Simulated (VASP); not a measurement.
TaF3:

```
Ta F
1.0
     3.96499    0.00000    0.00000
     0.00000    3.96499    0.00000
     0.00000    0.00000    3.96499
Ta F
1 3
Direct
  0.00000 0.00000 0.00000
  0.50000 0.00000 0.00000
  0.00000 0.50000 0.00000
  0.00000 0.00000 0.50000
```

| Quantity | Value |
| --- | --- |
| Program | VASP 6.6.1 |
| Task | relaxation of cell and atoms |
| Functional | r2SCAN |
| Potentials or basis | VASP PAW PBE potentials, release 64 (Ta_sv_GW, F) |
| Cutoff | 770 eV |
| k mesh | 5 × 5 × 5 |
| Occupations | fermi-dirac, width 0.1 eV |
| Spin | no spin polarisation |
| Hubbard terms | Ta d U = 4.0 eV |

At the start: pressure 17.5 GPa; volume 15.58 Å³/atom.

Q: How do energy, volume and symmetry change on relaxing?

A: Over 4 steps the energy falls by 98.9 meV/atom and the volume is 17.59 Å³/atom (+12.9 %); space group Pm-3m (No. 221, to 0.1 Å) before and after.

Step by step:
```csv
step,energy change (eV),largest force (eV/Å),pressure (GPa),volume (Å³)
1,0.0000,0.0000,17.51,62.33
2,-0.1040,0.0000,-9.77,79.00
3,-0.3954,0.0000,-0.18,70.53
4,-0.3955,0.0000,0.08,70.36
```

Final structure:
```cif
data_structure
_symmetry_space_group_name_H-M 'P 1'
_symmetry_Int_Tables_number 1
_cell_length_a 4.1283
_cell_length_b 4.1283
_cell_length_c 4.1283
_cell_angle_alpha 90.000
_cell_angle_beta 90.000
_cell_angle_gamma 90.000
_cell_volume 70.36
loop_
_atom_site_label
_atom_site_type_symbol
_atom_site_fract_x
_atom_site_fract_y
_atom_site_fract_z
_atom_site_occupancy
Ta1 Ta 0.00000 0.00000 0.00000 1
F1 F 0.50000 0.00000 0.00000 1
F2 F 0.00000 0.50000 0.00000 1
F3 F 0.00000 0.00000 0.50000 1
```

Caveat: the PAW data sets were made with another functional, which shifts forces and pressure a little; U without spin polarisation on a metal has little footing.

Timing: the r2SCAN+U cell relaxation behind this (4 atoms in its input) took 5.3 min of wall time on one MPI rank of Intel Xeon Platinum 8259CL (Skylake/Cascade Lake). Launch command: `mpirun -np 1 vasp_std > vasp.out`. The host was shared with other jobs, which can slow a run.
